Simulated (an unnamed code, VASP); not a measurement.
**Si3N4: VASP beside the unnamed code**

INCAR

```
PREC = Accurate
ENCUT = 520
EDIFF = 1E-8
ISMEAR = -5
SIGMA = 0.1
LREAL = False
LASPH = True
NELM = 120
ALGO = Normal
ISIF = 2
LWAVE = False
LCHARG = False
GGA = PE
LEFG = True
NBANDS = 45
GGA_COMPAT = False
```

The input KPOINTS:

```
Automatic mesh
0
Gamma
  4 4 10
```

The input POSCAR:

```
Si3N4
1.0
    7.6018000000      0.0000000000      0.0000000000
   -3.8009000000      6.5833519145      0.0000000000
    0.0000000000      0.0000000000      2.9066000000
Si N
6 8
Direct
    0.1773000000      0.7677000000      0.2500000000
    0.4096000000      0.1773000000      0.7500000000
    0.2323000000      0.4096000000      0.2500000000
    0.8227000000      0.2323000000      0.7500000000
    0.5904000000      0.8227000000      0.2500000000
    0.7677000000      0.5904000000      0.7500000000
    0.3333333333      0.6666666667      0.2500000000
    0.6666666667      0.3333333333      0.7500000000
    0.3337000000      0.0323000000      0.2500000000
    0.3014000000      0.3337000000      0.7500000000
    0.9677000000      0.3014000000      0.2500000000
    0.6663000000      0.9677000000      0.7500000000
    0.6986000000      0.6663000000      0.2500000000
    0.0323000000      0.6986000000      0.7500000000
```

Input for the unnamed code:

```yaml
crystal:
  lattice:
    - [7.6018, 0.0, 0.0]
    - [-3.8009, 6.5833519145, 0.0]
    - [0.0, 0.0, 2.9066]
  atoms:
    - { symbol: Si, position: [0.1773, 0.7677, 0.25] }
    - { symbol: Si, position: [0.4096, 0.1773, 0.75] }
    - { symbol: Si, position: [0.2323, 0.4096, 0.25] }
    - { symbol: Si, position: [0.8227, 0.2323, 0.75] }
    - { symbol: Si, position: [0.5904, 0.8227, 0.25] }
    - { symbol: Si, position: [0.7677, 0.5904, 0.75] }
    - { symbol: "N", position: [0.3333333333, 0.6666666667, 0.25] }
    - { symbol: "N", position: [0.6666666667, 0.3333333333, 0.75] }
    - { symbol: "N", position: [0.3337, 0.0323, 0.25] }
    - { symbol: "N", position: [0.3014, 0.3337, 0.75] }
    - { symbol: "N", position: [0.9677, 0.3014, 0.25] }
    - { symbol: "N", position: [0.6663, 0.9677, 0.75] }
    - { symbol: "N", position: [0.6986, 0.6663, 0.25] }
    - { symbol: "N", position: [0.0323, 0.6986, 0.75] }
kpoints:
  mp_grid: { grid: [4, 4, 10] }
scf:
  occupations: { method: tetrahedron }
hamiltonian:
  xc: pbe
  pseudopotentials: { kind: paw, frozen_core: stored }
output:
  forces: true
  stress: true
  populations: true
  efg: { quadrupole_moments_barn: { "N": 0.02044 } }
```

Alike in both runs: task electric field gradients; functional PBE; k mesh 4 × 4 × 10; occupations tetrahedron; no spin polarisation.

|  | VASP | unnamed code |
| --- | --- | --- |
| version | VASP 6.6.1 | unnamed code |
| potentials or method | VASP PAW PBE potentials, release 64 (Si, N) | plane-wave PAW, scalar-relativistic |
| plane-wave cutoff (eV) | 520 | 420 |
| valence electrons in the cell | 64 | 64 |

VASP gave:

- gap on the k mesh at the Fermi level (eV): 4.34
- pressure (GPa): 5.8
- traceless stress, the component that is largest in VASP (GPa): -1.51
- rms of the force components (eV/Å): 0.375
- size of Vzz on the site where it differs most (V/Å²): 42.4

**Question.** What did the unnamed code give for the same quantities?

**Answer.** gap on the k mesh at the Fermi level (eV): 4.35; pressure (GPa): 6.1; traceless stress, the component that is largest in VASP (GPa): -1.49; rms of the force components (eV/Å): 0.375; size of Vzz on the site where it differs most (V/Å²): 47.6.

Atom by atom the forces differ by 0.002 eV/Å (rms over components). With one functional, cell and mesh, what is left measures potentials, basis and numerics. The unnamed code's warnings: band table not solved further, tetrahedron derivatives may miss energy slope.

Time and hardware:

- unnamed code: 5.1 s of wall time on 1 thread of an Intel Xeon 6975P-C (Granite Rapids), started by `dft run input.yaml --threads 1 --pin off --max-ram 3072MiB --backend cpu --events-out ev --progress --plain --runs-dir out`.

Each run was timed once on a host shared with other jobs, which can slow it. A time includes anything else that the run computed. The unnamed code was a development build. These times show the scale of the cost.
